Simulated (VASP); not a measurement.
Here is a VASP 6.6.1 calculation.

File INCAR:

```
SYSTEM = LiGeN
  PREC = Accurate
  ENCUT = 520
  EDIFF = 1E-7
  ISMEAR = 0
  SIGMA = 0.01
  LREAL = .FALSE.
  LASPH = .TRUE.
  NELM = 60
  ALGO = Normal
  ISIF = 2
  LWAVE = .FALSE.
  LCHARG = .FALSE.
  GGA = PE
  NBANDS = 31
```

Contents of KPOINTS:

```
regular mesh
0
G
  3 3 1
  0 0 0
```

Contents of POSCAR:

```
LiGeN
1.0
    3.0124090000      0.0000000000      0.0000000000
   -1.5062040000      2.6088220000      0.0000000000
    0.0000000000      0.0000000000      9.4194590000
Li Ge N
2 2 2
Direct
    0.7146432446      0.2846790620      0.7156401445
    0.2927508689      0.6461019571      0.2212672724
   -0.0062366118      0.0025931244      0.4963081213
    0.0117107390      0.0038630462      1.0028353008
    0.3315931909      0.6581115921      0.6008821738
    0.6363578327      0.3427079348      0.1142152644
```

Potentials or basis: VASP PAW PBE potentials, release 64 (Li_sv, Ge_d, N).

The run is started by

```console
$ cat potpaw_PBE.64/Li_sv/POTCAR potpaw_PBE.64/Ge_d/POTCAR potpaw_PBE.64/N/POTCAR > POTCAR
$ mpirun -np 1 vasp_std > vasp.out
```

Task: Predict the band gap on the k mesh.

Result: 2.47 eV, indirect (least direct gap 2.49 eV).

Task: What does it give for the largest force?

Result: 1.216 eV/Å.

Forces in eV/Å, atoms in the order of the input:
```
Li  -0.420  0.182  0.801
Li   0.013  0.190  0.687
Ge   0.371 -0.307 -1.116
Ge  -0.799 -0.106 -0.420
N    0.064  0.120  0.449
N    0.771 -0.079 -0.401
```

Caveat: the k points lie up to 0.80 Å⁻¹ apart; forces of over 1 eV/Å act on the atoms, so gaps and moduli don't describe the material at rest. A k mesh can miss the band edges.

The PBE single point behind this (6 atoms in its input) took 15 s of wall time on one MPI rank of AMD EPYC 9R45 (Zen 5). The host was shared with other jobs, which can slow a run.
